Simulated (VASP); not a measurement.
# MgSe (P6_3mc) in VASP: a series of runs

The runs below take MgSe through single point, with PBE.

Program: VASP 6.6.1. These are calculated values, not measurements. Logs are shortened: lines on timing, memory, paths and dates and some standing lists are left out, and cuts for length are marked.

### 1 The cell of the first run

Symmetry: P6_3mc, No. 186, hexagonal system. The conventional cell has a = 4.095 Å, b = 4.095 Å, c = 6.817 Å, α = 90.00°, β = 90.00°, γ = 120.00°. Within 3.3 Å of Mg (site symmetry 3m) lie 4 Se at 2.51 to 2.58 Å. Se (site symmetry 3m) has 4 Mg at 2.51 to 2.58 Å within 3.3 Å.

### 2 Single point, PBE (equal xx and yy strain of -3 %)

Contents of INCAR:

```
PREC     = Accurate       # precision mode
ENCUT    = 600            # plane-wave cutoff, eV
EDIFF    = 1E-6           # SCF threshold, eV
ISMEAR   = -1             # smearing method
SIGMA    = 0.01           # smearing width, eV
LREAL    = False          # projectors in reciprocal space
LASPH    = True           # aspherical terms in the spheres
NELM     = 120            # most SCF steps
ALGO     = Normal         # electronic algorithm
ISIF     = 2              # what is computed and relaxed
LWAVE    = False          # write WAVECAR
LCHARG   = True           # write CHGCAR
GGA      = PE             # functional
LELF     = True           # ELF
LVHAR    = True         
NBANDS   = 16             # bands
GGA_COMPAT= False
```

Contents of KPOINTS:

```
regular mesh
0
Gamma
  7 7 4
```

Contents of POSCAR:

```
MgSe
1.0
    4.0948231969      0.0000000000      0.0000000000
   -2.0474115985      3.5462209126      0.0000000000
    0.0000000000      0.0000000000      6.8167178300
Mg Se
2 2
Direct
    0.6666666667      0.3333333333      0.4983122400
    0.3333333333      0.6666666667      0.9983122400
    0.6666666667      0.3333333333      0.8766877600
    0.3333333333      0.6666666667      0.3766877600
```

Potentials or basis: VASP PAW PBE potentials, release 64 (Mg, Se).

The run is started by

```
$ cat potpaw_PBE.64/Mg/POTCAR potpaw_PBE.64/Se/POTCAR > POTCAR
$ mpirun -np 1 vasp_std > vasp.out
```

OUTCAR:

```text
PREC = Accurate
   ENCUT = 600
   EDIFF = 1E-6
   ISMEAR = -1
   LREAL = False
   LASPH = True
   NELM = 120
   ISIF = 2
   GGA = PE

 ion  position               nearest neighbor table
   1  0.667  0.333  0.498-   4 2.51   4 2.51   4 2.51   3 2.58
   2  0.333  0.667  0.998-   3 2.51   3 2.51   3 2.51   4 2.58
   3  0.667  0.333  0.877-   2 2.51   2 2.51   2 2.51   1 2.58
   4  0.333  0.667  0.377-   1 2.51   1 2.51   1 2.51   2 2.58

  LATTYP: Found a hexagonal cell.
 ALAT       =     4.0948231969
 C/A-ratio  =     1.6647160334

  Lattice vectors:

 A1 = (   4.0948231969,   0.0000000000,   0.0000000000)
 A2 = (  -2.0474115985,   3.5462209126,   0.0000000000)
 A3 = (   0.0000000000,   0.0000000000,   6.8167178300)

Analysis of symmetry for initial positions (statically):
=====================================================================
 Subroutine PRICEL returns:
 Original cell was already a primitive cell.

 Routine SETGRP: Setting up the symmetry group for a
 hexagonal supercell.

 Subroutine GETGRP returns: Found 12 space group operations
 (whereof  6 operations were pure point group operations)
 out of a pool of 24 trial point group operations.

The static configuration has the point symmetry C_3v.
 The point group associated with its full space group is C_6v.

Analysis of symmetry for dynamics (positions and initial velocities):
=====================================================================
 Subroutine PRICEL returns:
 Original cell was already a primitive cell.

 Routine SETGRP: Setting up the symmetry group for a
 hexagonal supercell.

 Subroutine GETGRP returns: Found 12 space group operations
 (whereof  6 operations were pure point group operations)
 out of a pool of 24 trial point group operations.

The dynamic configuration has the point symmetry C_3v.
 The point group associated with its full space group is C_6v.

 Subroutine INISYM returns: Found 12 space group operations
 (whereof  6 operations are pure point group operations),
 and found     1 'primitive' translations

----------------------------------------------------------------------------------------

                                     Primitive cell

  volume of cell :      98.9866

  direct lattice vectors                    reciprocal lattice vectors
     4.094823197  0.000000000  0.000000000     0.244210788  0.140995164  0.000000000
    -2.047411599  3.546220913  0.000000000     0.000000000  0.281990328  0.000000000
[... 89 lines left out ...]
   LREAL  =      F    real-space projection
   EDIFFG = 0.1E-04   stopping-criterion for IOM
   NSW    =      0    number of steps for IOM
   IBRION =     -1    ionic relax: 0-MD 1-quasi-New 2-CG
   NFREE  =      0    steps in history (QN), initial steepest desc. (CG)
   ISIF   =      2    stress and relaxation
   ISYM   =      2    0-nonsym 1-usesym 2-fastsym
   POTIM  = 0.5000    time-step for ionic-motion
   TEBEG  =    0.0;   TEEND  =   0.0 temperature during run
   PSTRESS=    0.0 pullay stress
   NELECT =      16.0000    total number of electrons
   NUPDOWN=      -1.0000    fix difference up-down
   EMIN   =  10.00;   EMAX   =-10.00  energy-range for DOS
   EFERMI =   0.00;   METHOD = LEGACY
   ISMEAR =    -1;   SIGMA  =   0.01  broadening in eV -4-tet -1-fermi 0-gaus
   EFERMI_NEDOS =   21; number of points for ismear=-14 and -15
   IALGO  =     38    algorithm
   IMIX   =      4    mixing-type and parameters
     AMIX     =   0.40;   BMIX     =  1.00
     AMIX_MAG =   1.60;   BMIX_MAG =  1.00
  volume/ion in A,a.u.               =      24.75       167.00
  Fermi-wavevector in a.u.,A,eV,Ry     =   0.891777  1.685213 10.820244  0.795266
  Thomas-Fermi vector in A             =   2.013640
   LORBIT       =      0    0 simple, 1 ext, 2 COOP (PROOUT), +10 PAW based schemes
   GGA     = PE    functional components
   LHFCALC =     F    Hartree Fock is set to
   AEXX    =    0.0000 exact exchange contribution
   IVDW    =     0    specifies the selected vdW correction
   LEPSILON=     F    determine dielectric tensor
   LRPA    =     F    only Hartree local field effects (RPA)
 non-spin polarized calculation
  energy-cutoff  :      600.00
  volume of cell :       98.99
 maximum number of plane-waves:      3333
 NGX is ok and might be reduce to    36
   NGX = 17   NGY = 17   NGZ = 27

 number of electron      16.0000000 magnetization

 Free energy of the ion-electron system (eV)
  ---------------------------------------------------
  ext. energy  EPLUGINS =         0.00000000
  ---------------------------------------------------
  free energy    TOTEN  =       -14.92711789 eV

  energy without entropy =      -14.92711789  energy(sigma->0) =      -14.92711789

 E-fermi :   1.3230     XC(G=0):  -8.4055

 val. band max:        1.0665859022   @ k =   0.0000   0.0000   0.0000
 cond. band min:       4.0117651431   @ k =   0.0000   0.0000   0.0000
 fundamental gap:      2.9451792409
 Fermi energy:         1.3229575296

 k-point     1 :       0.0000    0.0000    0.0000
  band No.  band energies     occupation
      1     -10.7767      2.00000
      2     -10.1618      2.00000
      3      -2.3877      2.00000
      4       0.6529      2.00000
      5       0.6529      2.00000
      6       1.0280      2.00000
[... 433 lines left out ...]
      3      -1.9335      2.00000
      4      -1.9335      2.00000
      5      -0.8775      2.00000
      6      -0.8775      2.00000
[... 8 lines left out ...]
     15       9.7317      0.00000
     16       9.7317      0.00000

------------------------ aborting loop because EDIFF is reached ----------------------------------------

  FORCE on cell =-STRESS in cart. coord.  units (eV):
  Direction    XX          YY          ZZ          XY          YZ          ZX
  --------------------------------------------------------------------------------------
  -------------------------------------------------------------------------------------
  Total        3.4889317      3.4889317      1.5452372     -0.0000000     -0.0000000      0.0000000
  in kB       56.4711706     56.4711706     25.0109088     -0.0000000     -0.0000000      0.0000000
  external PRESSURE =      45.9844167 kB  Pullay stress =       0.0000000 kB

 VOLUME and BASIS-vectors are now :
 -----------------------------------------------------------------------------
  energy-cutoff  :      600.00
  volume of cell :       98.99
      direct lattice vectors                 reciprocal lattice vectors
     4.094823197  0.000000000  0.000000000     0.244210788  0.140995164  0.000000000
    -2.047411599  3.546220913  0.000000000     0.000000000  0.281990328  0.000000000
     0.000000000  0.000000000  6.816717830     0.000000000  0.000000000  0.146698165

 POSITION                                       TOTAL-FORCE (eV/Angst)
 -----------------------------------------------------------------------------------
      2.04741      1.18207      3.39685        -0.000000     -0.000000      0.239450
     -0.00000      2.36415      6.80521        -0.000000      0.000000      0.239450
      2.04741      1.18207      5.97613         0.000000     -0.000000     -0.239450
     -0.00000      2.36415      2.56777        -0.000000     -0.000000     -0.239450
 -----------------------------------------------------------------------------------
    total drift:                               -0.000000      0.000000     -0.000340

  FREE ENERGIE OF THE ION-ELECTRON SYSTEM (eV)
  ---------------------------------------------------
  free  energy   TOTEN  =       -14.9271178872 eV

  energy  without entropy=      -14.9271178872  energy(sigma->0) =      -14.92711789
```

stdout:

```text
POSCAR found type information on POSCAR MgSe
 POSCAR found :  2 types and       4 ions
 scaLAPACK will be used
 LDA part: xc-table for (Slater+PW92), standard interpolation
 POSCAR, INCAR and KPOINTS ok, starting setup
 FFT: planning ... GRIDC
 FFT: planning ... GRID_SOFT
 FFT: planning ... GRID
 WAVECAR not read
 entering main loop
```

It took 22 s on 1 thread of Intel Xeon 6975P-C (Granite Rapids), shared host; peak memory 0.25 GiB.

Results:

```
Free energy            : -14.9271 eV
Pressure               : 4.6 GPa
Largest force          : 0.239 eV/Å
Band gap on the k mesh : 2.95 eV, direct
```

Forces on the atoms (eV/Å):
```
Mg   0.000  0.000  0.239
Mg   0.000  0.000  0.239
Se   0.000  0.000 -0.239
Se   0.000  0.000 -0.239
```

Stress tensor (GPa, compression positive):
```
5.65 0.00 0.00
0.00 5.65 0.00
0.00 0.00 2.50
```

Caveat: the cell differs from its parent crystal (equal xx and yy strain of -3 %).

### 3 Single point, PBE (equal xx and yy strain of -1 %)

Contents of INCAR:

```
PREC = Accurate
ENCUT = 600
EDIFF = 1E-6
ISMEAR = -1
SIGMA = 0.01
LREAL = False
LASPH = True
NELM = 120
ALGO = Normal
ISIF = 2
LWAVE = False
LCHARG = False
GGA = PE
NBANDS = 16
GGA_COMPAT = False
```

KPOINTS is that of step 2.

Changes to POSCAR since step 2:

```diff
@@ -2,4 +2,4 @@
 1.0
-    4.0948231969      0.0000000000      0.0000000000
-   -2.0474115985      3.5462209126      0.0000000000
+    4.1792525412      0.0000000000      0.0000000000
+   -2.0896262706      3.6193388695      0.0000000000
     0.0000000000      0.0000000000      6.8167178300
```

Potentials or basis: VASP PAW PBE potentials, release 64 (Mg, Se).

The run is started by

```
$ cat potpaw_PBE.64/Mg/POTCAR potpaw_PBE.64/Se/POTCAR > POTCAR
$ mpirun -np 1 vasp_std > vasp.out
```

It took 27 s on 1 thread of Intel Xeon 6975P-C (Granite Rapids), shared host; peak memory 0.25 GiB.

The run converged. Its results:

```yaml
Free_energy: -15.0296 eV
Pressure: 2.1 GPa
Largest_force: 0.062 eV/Å
Band_gap_on_the_k_mesh: 2.76 eV, direct
```

Forces on the atoms (eV/Å):
```
Mg   0.000  0.000  0.062
Mg   0.000  0.000  0.062
Se   0.000  0.000 -0.062
Se   0.000  0.000 -0.062
```

Stress tensor (GPa, compression positive):
```
2.45 0.00 0.00
0.00 2.45 0.00
0.00 0.00 1.51
```

Levels at points of the mesh, in eV from the valence-band top:
```csv
k point,band 5,band 6,band 7,band 8,band 9,band 10,band 11,band 12
"(0.00, 0.00, 0.00)",-0.46,-0.03,-0.03,0.00,2.76,4.05,6.90,6.90
"(0.00, 0.00, 0.50)",-0.26,-0.26,-0.26,-0.26,4.30,4.30,7.04,7.04
```

Caveat: the cell differs from its parent crystal (equal xx and yy strain of -1 %).

### 4 Single point, PBE (equal xx and yy strain of +2 %)

Contents of INCAR:

```
PREC = Accurate
ENCUT = 600
EDIFF = 1E-6
ISMEAR = -1
SIGMA = 0.01
LREAL = F
LASPH = T
NELM = 120
ALGO = Normal
ISIF = 2
LWAVE = F
LCHARG = F
GGA = PE
NBANDS = 16
GGA_COMPAT = F
```

Contents of KPOINTS:

```
Automatic mesh
0
Gamma
  7 7 4
```

Changes to POSCAR since step 3:

```diff
@@ -2,4 +2,4 @@
 1.0
-    4.1792525412      0.0000000000      0.0000000000
-   -2.0896262706      3.6193388695      0.0000000000
+    4.3058965576      0.0000000000      0.0000000000
+   -2.1529482788      3.7290158050      0.0000000000
     0.0000000000      0.0000000000      6.8167178300
```

The run is started by

```
$ cat potpaw_PBE.64/Mg/POTCAR potpaw_PBE.64/Se/POTCAR > POTCAR
$ mpirun -np 1 vasp_std > vasp.out
```

Run time: 23 s. Hardware: 1 thread of Intel Xeon 6975P-C (Granite Rapids), shared host; peak memory 0.25 GiB.

Results (log left out):

| Quantity | Value |
| --- | --- |
| Free energy | -15.0492 eV |
| Pressure | -0.7 GPa |
| Largest force | 0.128 eV/Å |
| Band gap on the k mesh | 2.46 eV, direct |

Forces on the atoms (eV/Å):
```
Mg   0.000  0.000 -0.128
Mg   0.000  0.000 -0.128
Se   0.000  0.000  0.128
Se   0.000  0.000  0.128
```

Stress tensor (GPa, compression positive):
```
-1.22  0.00  0.00
 0.00 -1.22  0.00
 0.00  0.00  0.30
```

Levels at points of the mesh, in eV from the valence-band top:
```
           k point  band 4  band 5  band 6  band 7  band 8  band 9  band 10  band 11  band 12  band 13
(0.00, 0.00, 0.00)   -0.56   -0.56   -0.10   -0.10    0.00    2.46     3.68     6.61     6.61     7.41
(0.00, 0.00, 0.50)   -1.95   -0.34   -0.34   -0.34   -0.34    3.95     3.95     6.81     6.81     6.81
```

Caveat: the cell differs from its parent crystal (equal xx and yy strain of +2 %).

### 5 Single point, PBE (volume scaled by 0.96)

Contents of INCAR:

```
PREC = Accurate ; ENCUT = 600
EDIFF = 1E-6 ; ISMEAR = -1
SIGMA = 0.01 ; LREAL = False
LASPH = True ; NELM = 120
ALGO = Normal ; ISIF = 2
LWAVE = False ; LCHARG = False
GGA = PE ; NBANDS = 16
GGA_COMPAT = False
```

Contents of KPOINTS:

```
regular mesh
0
Gamma
  7 7 4
```

Contents of POSCAR:

```
MgSe
1.0
    4.1644133652      0.0000000000      0.0000000000
   -2.0822066826      3.6064877661      0.0000000000
    0.0000000000      0.0000000000      6.7245887279
Mg Se
2 2
Direct
    0.6666666667      0.3333333333      0.4983122400
    0.3333333333      0.6666666667      0.9983122400
    0.6666666667      0.3333333333      0.8766877600
    0.3333333333      0.6666666667      0.3766877600
```

Potentials or basis: VASP PAW PBE potentials, release 64 (Mg, Se).

The run is started by

```
$ cat potpaw_PBE.64/Mg/POTCAR potpaw_PBE.64/Se/POTCAR > POTCAR
$ mpirun -np 1 vasp_std > vasp.out
```

OUTCAR:

```text
PREC = Accurate
   ENCUT = 600
   EDIFF = 1E-6
   ISMEAR = -1
   LREAL = False
   LASPH = True
   NELM = 120
   ISIF = 2
   GGA = PE

 ion  position               nearest neighbor table
   1  0.667  0.333  0.498-   4 2.54   4 2.54   4 2.54   3 2.54
   2  0.333  0.667  0.998-   3 2.54   3 2.54   3 2.54   4 2.54
   3  0.667  0.333  0.877-   2 2.54   2 2.54   2 2.54   1 2.54
   4  0.333  0.667  0.377-   1 2.54   1 2.54   1 2.54   2 2.54

  LATTYP: Found a hexagonal cell.
[... 654 lines left out ...]
  Direction    XX          YY          ZZ          XY          YZ          ZX
  --------------------------------------------------------------------------------------
  -------------------------------------------------------------------------------------
  Total        2.0855305      2.0855305      2.0476528      0.0000000     -0.0000000      0.0000000
  in kB       33.0843873     33.0843873     32.4835053      0.0000000     -0.0000000      0.0000000
  external PRESSURE =      32.8840933 kB  Pullay stress =       0.0000000 kB

 VOLUME and BASIS-vectors are now :
 -----------------------------------------------------------------------------
  energy-cutoff  :      600.00
  volume of cell :      101.00
      direct lattice vectors                 reciprocal lattice vectors
     4.164413365  0.000000000  0.000000000     0.240129860  0.138639040  0.000000000
    -2.082206683  3.606487766  0.000000000     0.000000000  0.277278079  0.000000000
     0.000000000  0.000000000  6.724588728     0.000000000  0.000000000  0.148707979

 POSITION                                       TOTAL-FORCE (eV/Angst)
 -----------------------------------------------------------------------------------
      2.08221      1.20216      3.35094        -0.000000     -0.000000     -0.014933
     -0.00000      2.40433      6.71324        -0.000000      0.000000     -0.014933
      2.08221      1.20216      5.89536         0.000000      0.000000      0.014933
     -0.00000      2.40433      2.53307        -0.000000     -0.000000      0.014933
 -----------------------------------------------------------------------------------
    total drift:                               -0.000000      0.000000      0.001121

  FREE ENERGIE OF THE ION-ELECTRON SYSTEM (eV)
  ---------------------------------------------------
  free  energy   TOTEN  =       -14.9962389024 eV

  energy  without entropy=      -14.9962389024  energy(sigma->0) =      -14.99623890
```

stdout:

```text
POSCAR found type information on POSCAR MgSe
 POSCAR found :  2 types and       4 ions
 scaLAPACK will be used
 LDA part: xc-table for (Slater+PW92), standard interpolation
 POSCAR, INCAR and KPOINTS ok, starting setup
 FFT: planning ... GRIDC
 FFT: planning ... GRID_SOFT
 FFT: planning ... GRID
 WAVECAR not read
 entering main loop
```

Run time: 44 s. Hardware: 1 thread of AMD EPYC 7R43 (Zen 3), shared host; peak memory 0.22 GiB.

What came out:

- Free energy: -14.9962 eV
- Pressure: 3.3 GPa
- Largest force: 0.015 eV/Å
- Band gap on the k mesh: 2.84 eV, direct

Forces in eV/Å, atoms in the order of the input:
```
Mg   0.000  0.000 -0.015
Mg   0.000  0.000 -0.015
Se   0.000  0.000  0.015
Se   0.000  0.000  0.015
```

Levels at points of the mesh, in eV from the valence-band top:
| k point | band 5 | band 6 | band 7 | band 8 | band 9 | band 10 | band 11 | band 12 |
| --- | --- | --- | --- | --- | --- | --- | --- | --- |
| (0.00, 0.00, 0.00) | -0.52 | -0.06 | -0.06 | 0.00 | 2.84 | 4.04 | 6.88 | 6.88 |
| (0.00, 0.00, 0.50) | -0.30 | -0.30 | -0.30 | -0.30 | 4.35 | 4.35 | 7.06 | 7.06 |

### 6 Overview

| cell | gap on the mesh (eV) | pressure (GPa) | largest force (eV/Å) |
| --- | --- | --- | --- |
| a = 4.095, b = 4.095, c = 6.817 Å, angles 90.0, 90.0, 120.0°, 4 atoms | 2.95 | 4.6 | 0.24 |
| a = 4.179, b = 4.179, c = 6.817 Å, angles 90.0, 90.0, 120.0°, 4 atoms | 2.76 | 2.1 | 0.06 |
| a = 4.306, b = 4.306, c = 6.817 Å, angles 90.0, 90.0, 120.0°, 4 atoms | 2.46 | -0.7 | 0.13 |
| a = 4.164, b = 4.164, c = 6.725 Å, angles 90.0, 90.0, 120.0°, 4 atoms | 2.84 | 3.3 | 0.01 |

Alike in all rows: task single point; level PBE; potentials or basis VASP PAW PBE potentials, release 64 (Mg, Se); no spin polarisation; k mesh 7 × 7 × 4; cutoff (eV) 600; smearing fermi-dirac 0.01 eV.

Total energies depend on the potentials used, so only differences within one code and one set of settings carry meaning.
